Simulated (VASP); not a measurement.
# Cd3O2 (P-3m1) in VASP: single point with PBE

Aim: the single point of Cd3O2 with PBE.

All numbers are computed with VASP 6.6.1; they aren't measurements. Logs are shortened: lines on timing, memory, paths and dates and some standing lists are left out, and cuts for length are marked.

## (1) The cell of the first run

It takes space group P-3m1 (No. 164, trigonal). The conventional cell has a = 3.342 Å, b = 3.342 Å, c = 8.519 Å, α = 90.00°, β = 90.00°, γ = 120.00°. Within 3.2 Å of Cd (site symmetry 3m) lie 3 O at 2.43 Å and 2 Cd at 2.70 to 2.91 Å. Within 3.2 Å of Cd (site symmetry -3m) lie 6 O at 2.41 Å and 2 Cd at 2.91 Å. Within 3.2 Å of O (site symmetry 3m) lie 6 Cd at 2.41 to 2.43 Å.

The cell was generated, and may not be a known phase.

## (2) Single point, PBE, collinear spin, ferromagnetic start

Contents of INCAR:

```
SYSTEM = Cd3O2
PREC     = Accurate       ! precision mode
ENCUT    = 600            ! plane-wave cutoff, eV
EDIFF    = 1E-6           ! SCF threshold, eV
ISMEAR   = 0              ! smearing method
SIGMA    = 0.1            ! smearing width, eV
LREAL    = .False.        ! projectors in reciprocal space
LASPH    = .True.         ! aspherical terms in the spheres
NELM     = 200            ! most SCF steps
ALGO     = Normal         ! electronic algorithm
ISIF     = 2              ! what is computed and relaxed
LWAVE    = .False.        ! write WAVECAR
LCHARG   = .True.         ! write CHGCAR
ISPIN    = 2              ! spin polarisation
MAGMOM   = 0 0 0 1 1      ! initial moments
LORBIT   = 11             ! projections on sites
GGA      = PE             ! functional
LELF     = .True.         ! ELF
LVHAR    = .True.       
NBANDS   = 36             ! bands
GGA_COMPAT= .False.
```

Contents of KPOINTS:

```
regular mesh
0
Gamma
  6 6 2
  0 0 0
```

Contents of POSCAR:

```
Cd3O2
1.0
    3.3424647150      0.0000000000      0.0000000000
   -1.6712323575      2.8946593544      0.0000000000
    0.0000000000      0.0000000000      8.5189497222
Cd O
3 2
Direct
    0.0000000000      0.0000000000      0.3416594819
    0.0000000000      0.0000000000      0.6583405181
    0.0000000000      0.0000000000      0.0000000000
    0.3333333333      0.6666666667      0.8311462158
    0.6666666667      0.3333333333      0.1688537842
```

Potentials or basis: VASP PAW PBE potentials, release 64 (Cd, O).

Command:

```console
> cat potpaw_PBE.64/Cd/POTCAR potpaw_PBE.64/O/POTCAR > POTCAR
> mpirun -np 1 vasp_std > vasp.out
```

OUTCAR:

```text
SYSTEM = Cd3O2
   PREC = Accurate
   ENCUT = 600
   EDIFF = 1E-6
   ISMEAR = 0
   LREAL = .False.
   LASPH = .True.
   NELM = 200
   ISIF = 2
   ISPIN = 2
   LORBIT = 11
   GGA = PE

 ion  position               nearest neighbor table
   1  0.000  0.000  0.342-   5 2.43   5 2.43   5 2.43   2 2.70   3 2.91
   2  0.000  0.000  0.658-   4 2.43   4 2.43   4 2.43   1 2.70   3 2.91
   3  0.000  0.000  0.000-   4 2.41   5 2.41   4 2.41   5 2.41   5 2.41   4 2.41   1 2.91   2 2.91

   4  0.333  0.667  0.831-   3 2.41   3 2.41   3 2.41   2 2.43   2 2.43   2 2.43
   5  0.667  0.333  0.169-   3 2.41   3 2.41   3 2.41   1 2.43   1 2.43   1 2.43

  LATTYP: Found a hexagonal cell.
 ALAT       =     3.3424647150
 C/A-ratio  =     2.5487029628

  Lattice vectors:

 A1 = (   3.3424647150,   0.0000000000,   0.0000000000)
 A2 = (  -1.6712323575,   2.8946593544,   0.0000000000)
 A3 = (   0.0000000000,   0.0000000000,   8.5189497222)

Analysis of symmetry for initial positions (statically):
=====================================================================
 Subroutine PRICEL returns:
 Original cell was already a primitive cell.

 Routine SETGRP: Setting up the symmetry group for a
 hexagonal supercell.

 Subroutine GETGRP returns: Found 12 space group operations
 (whereof 12 operations were pure point group operations)
 out of a pool of 24 trial point group operations.

The static configuration has the point symmetry D_3d.

Analysis of symmetry for dynamics (positions and initial velocities):
=====================================================================
 Subroutine PRICEL returns:
 Original cell was already a primitive cell.

 Routine SETGRP: Setting up the symmetry group for a
 hexagonal supercell.

 Subroutine GETGRP returns: Found 12 space group operations
 (whereof 12 operations were pure point group operations)
 out of a pool of 24 trial point group operations.

The dynamic configuration has the point symmetry D_3d.

Analysis of structural, dynamic, and magnetic symmetry:
=====================================================================
 Subroutine PRICEL returns:
 Original cell was already a primitive cell.

 Routine SETGRP: Setting up the symmetry group for a
 hexagonal supercell.

 Subroutine GETGRP returns: Found 12 space group operations
 (whereof 12 operations were pure point group operations)
 out of a pool of 24 trial point group operations.

The overall configuration has the point symmetry D_3d.

 Subroutine INISYM returns: Found 12 space group operations
 (whereof 12 operations are pure point group operations),
 and found     1 'primitive' translations

----------------------------------------------------------------------------------------

                                     Primitive cell

  volume of cell :      82.4234

  direct lattice vectors                    reciprocal lattice vectors
     3.342464715  0.000000000  0.000000000     0.299180421  0.172731896  0.000000000
    -1.671232358  2.894659354  0.000000000     0.000000000  0.345463793  0.000000000
     0.000000000  0.000000000  8.518949722     0.000000000  0.000000000  0.117385362

  length of vectors
     3.342464715  3.342464715  8.518949722     0.345463793  0.345463793  0.117385362

  position of ions in fractional coordinates (direct lattice)
     0.000000000  0.000000000  0.341659482
     0.000000000  0.000000000  0.658340518
     0.000000000  0.000000000  0.000000000
     0.333333333  0.666666667  0.831146216
     0.666666667  0.333333333  0.168853784

  ion indices of the primitive-cell ions
   primitive index   ion index
                 1           1
                 2           2
                 3           3
                 4           4
                 5           5

----------------------------------------------------------------------------------------

 KPOINTS: regular mesh

Automatic generation of k-mesh.
 Grid dimensions read from file:
 generate k-points for:    6    6    2

[... 25 lines left out ...]
  0.333333  0.166667  0.000000     12.000000
  0.333333  0.333333  0.000000      2.000000
  0.000000  0.000000  0.500000      1.000000
  0.166667 -0.000000  0.500000      6.000000
  0.333333  0.000000  0.500000      6.000000
  0.500000  0.000000  0.500000      3.000000
  0.166667  0.166667  0.500000      6.000000
  0.333333  0.166667  0.500000     12.000000
  0.333333  0.333333  0.500000      2.000000
   k-points           NKPTS =     14   k-points in BZ     NKDIM =     14   number of bands    NBANDS=     36
   number of dos      NEDOS =    301   number of ions     NIONS =      5
   total plane-waves  NPLWV =  54880
   dimension x,y,z NGX =    28 NGY =   28 NGZ =   70
   dimension x,y,z NGXF=    56 NGYF=   56 NGZF=  140
   ions per type =               3   2
   NGX,Y,Z   is equivalent  to a cutoff of  13.93, 13.93, 13.66 a.u.
   NGXF,Y,Z  is equivalent  to a cutoff of  27.85, 27.85, 27.32 a.u.
 SYSTEM =  Cd3O2
   PREC   = accura    normal or accurate (medium, high low for compatibility)
   ISTART =      0    job   : 0-new  1-cont  2-samecut
   ICHARG =      2    charge: 1-file 2-atom 10-const
   ISPIN  =      2    spin polarized calculation?
   LNONCOLLINEAR =      F non collinear calculations
   LSORBIT =      F    spin-orbit coupling
   LASPH  =      T    aspherical Exc in radial PAW
   ENCUT  =  600.0 eV  44.10 Ry    6.64 a.u.   6.68  6.68 17.01*2*pi/ulx,y,z
   NELM   =    200;   NELMIN=  2; NELMDL= -5     # of ELM steps
   EDIFF  = 0.1E-05   stopping-criterion for ELM
   LREAL  =      F    real-space projection
   EDIFFG = 0.1E-04   stopping-criterion for IOM
   NSW    =      0    number of steps for IOM
   IBRION =     -1    ionic relax: 0-MD 1-quasi-New 2-CG
   NFREE  =      0    steps in history (QN), initial steepest desc. (CG)
   ISIF   =      2    stress and relaxation
   ISYM   =      2    0-nonsym 1-usesym 2-fastsym
   POTIM  = 0.5000    time-step for ionic-motion
   TEBEG  =    0.0;   TEEND  =   0.0 temperature during run
   PSTRESS=    0.0 pullay stress
   NELECT =      48.0000    total number of electrons
   NUPDOWN=      -1.0000    fix difference up-down
   EMIN   =  10.00;   EMAX   =-10.00  energy-range for DOS
   EFERMI =   0.00;   METHOD = LEGACY
   ISMEAR =     0;   SIGMA  =   0.10  broadening in eV -4-tet -1-fermi 0-gaus
   EFERMI_NEDOS =   21; number of points for ismear=-14 and -15
   IALGO  =     38    algorithm
   IMIX   =      4    mixing-type and parameters
     AMIX     =   0.40;   BMIX     =  1.00
     AMIX_MAG =   1.60;   BMIX_MAG =  1.00
  volume/ion in A,a.u.               =      16.48       111.24
  Fermi-wavevector in a.u.,A,eV,Ry     =   1.367115  2.583473 25.429345  1.869004
  Thomas-Fermi vector in A             =   2.493196
   LORBIT       =     11    0 simple, 1 ext, 2 COOP (PROOUT), +10 PAW based schemes
   GGA     = PE    functional components
   LHFCALC =     F    Hartree Fock is set to
   AEXX    =    0.0000 exact exchange contribution
   IVDW    =     0    specifies the selected vdW correction
   LEPSILON=     F    determine dielectric tensor
   LRPA    =     F    only Hartree local field effects (RPA)
 spin polarized calculation
 Gauss-broadening in eV      SIGMA  =   0.10
  energy-cutoff  :      600.00
  volume of cell :       82.42
 maximum number of plane-waves:      2783
 NGX is ok and might be reduce to    28

 number of electron      47.9999994 magnetization      -0.0185418

 number of electron      47.9999994 magnetization       0.0009940

 Free energy of the ion-electron system (eV)
  ---------------------------------------------------
  ext. energy  EPLUGINS =         0.00000000
  ---------------------------------------------------
  free energy    TOTEN  =       -15.59797797 eV

  energy without entropy =      -15.59324941  energy(sigma->0) =      -15.59561369

 E-fermi :   1.9994     XC(G=0): -10.8223

 val. band max:        1.6371025377   @ k =   0.5000   0.0000   0.0000
 cond. band min:       1.9993621798   @ k =   0.1667  -0.0000   0.5000
 fundamental gap:      0.3622596421
 Fermi energy:         1.9993519852

 spin component 1

 k-point     1 :       0.0000    0.0000    0.0000
  band No.  band energies     occupation
      1     -15.7823      1.00000
      2     -15.4740      1.00000
      3      -6.8785      1.00000
      4      -6.2367      1.00000
      5      -6.2367      1.00000
      6      -6.1933      1.00000
[... 535 lines left out ...]
     35      13.9170      0.00000
     36      15.0791      0.00000
 Fermi energy:         1.9993519852

 spin component 2

 k-point     1 :       0.0000    0.0000    0.0000
  band No.  band energies     occupation
      1     -15.7821      1.00000
      2     -15.4738      1.00000
      3      -6.8785      1.00000
      4      -6.2367      1.00000
      5      -6.2367      1.00000
      6      -6.1932      1.00000
[... 535 lines left out ...]
     35      13.9173      0.00000
     36      15.0793      0.00000

------------------------ aborting loop because EDIFF is reached ----------------------------------------

  FORCE on cell =-STRESS in cart. coord.  units (eV):
  Direction    XX          YY          ZZ          XY          YZ          ZX
  --------------------------------------------------------------------------------------
  -------------------------------------------------------------------------------------
  Total       -0.2609272     -0.2609272      0.6108720      0.0000000      0.0000000      0.0000000
  in kB       -5.0720035     -5.0720035     11.8743661      0.0000000      0.0000000      0.0000000
  external PRESSURE =       0.5767864 kB  Pullay stress =       0.0000000 kB

 VOLUME and BASIS-vectors are now :
 -----------------------------------------------------------------------------
  energy-cutoff  :      600.00
  volume of cell :       82.42
      direct lattice vectors                 reciprocal lattice vectors
     3.342464715  0.000000000  0.000000000     0.299180421  0.172731896  0.000000000
    -1.671232358  2.894659354  0.000000000     0.000000000  0.345463793  0.000000000
     0.000000000  0.000000000  8.518949722     0.000000000  0.000000000  0.117385362

 POSITION                                       TOTAL-FORCE (eV/Angst)
 -----------------------------------------------------------------------------------
      0.00000      0.00000      2.91058        -0.000000      0.000000     -0.093382
      0.00000      0.00000      5.60837        -0.000000      0.000000      0.093382
      0.00000      0.00000      0.00000        -0.000000      0.000000      0.000000
     -0.00000      1.92977      7.08049         0.000000     -0.000000     -0.055537
      1.67123      0.96489      1.43846         0.000000      0.000000      0.055537
 -----------------------------------------------------------------------------------
    total drift:                               -0.000000      0.000000      0.000000

  FREE ENERGIE OF THE ION-ELECTRON SYSTEM (eV)
  ---------------------------------------------------
  free  energy   TOTEN  =       -15.5979779695 eV

  energy  without entropy=      -15.5932494094  energy(sigma->0) =      -15.59561369

 total charge

# of ion       s       p       d       tot
------------------------------------------
    1        0.480   0.234   9.552  10.267
    2        0.480   0.234   9.552  10.267
    3        0.341   0.241   9.634  10.216
    4        1.577   3.313   0.000   4.889
    5        1.577   3.313   0.000   4.889
--------------------------------------------------
tot          4.454   7.335  28.739  40.528

 magnetization (x)

# of ion       s       p       d       tot
------------------------------------------
    1        0.000   0.000  -0.000   0.000
    2        0.000   0.000  -0.000   0.000
    3        0.000   0.000  -0.000   0.000
    4       -0.000  -0.000   0.000  -0.000
    5       -0.000  -0.000   0.000  -0.000
--------------------------------------------------
tot          0.000  -0.000  -0.000  -0.000
```

Run time: 91 s. Hardware: 1 thread of Intel Xeon 8259CL, shared host; peak memory 0.3 GiB.

What came out:

```yaml
Free_energy: -15.5980 eV
Pressure: 0.1 GPa
Largest_force: 0.093 eV/Å
Band_gap_on_the_k_mesh: zero (filled and empty bands overlap)
Net_moment: 0.00 μB per cell
Valence_electrons_inside_the_program's_atomic_spheres: Cd 10.27, 10.22 (each value once); O 4.89
```

Forces in eV/Å, atoms in the order of the input:
```
Cd   0.000  0.000 -0.093
Cd   0.000  0.000  0.093
Cd   0.000  0.000  0.000
O    0.000  0.000 -0.056
O    0.000  0.000  0.056
```

Caveat: the k points lie up to 0.37 Å⁻¹ apart, too coarse for converged energies and pressures of a metal.

The gap in the log of VASP goes by the Fermi energy; the results here count the filled bands.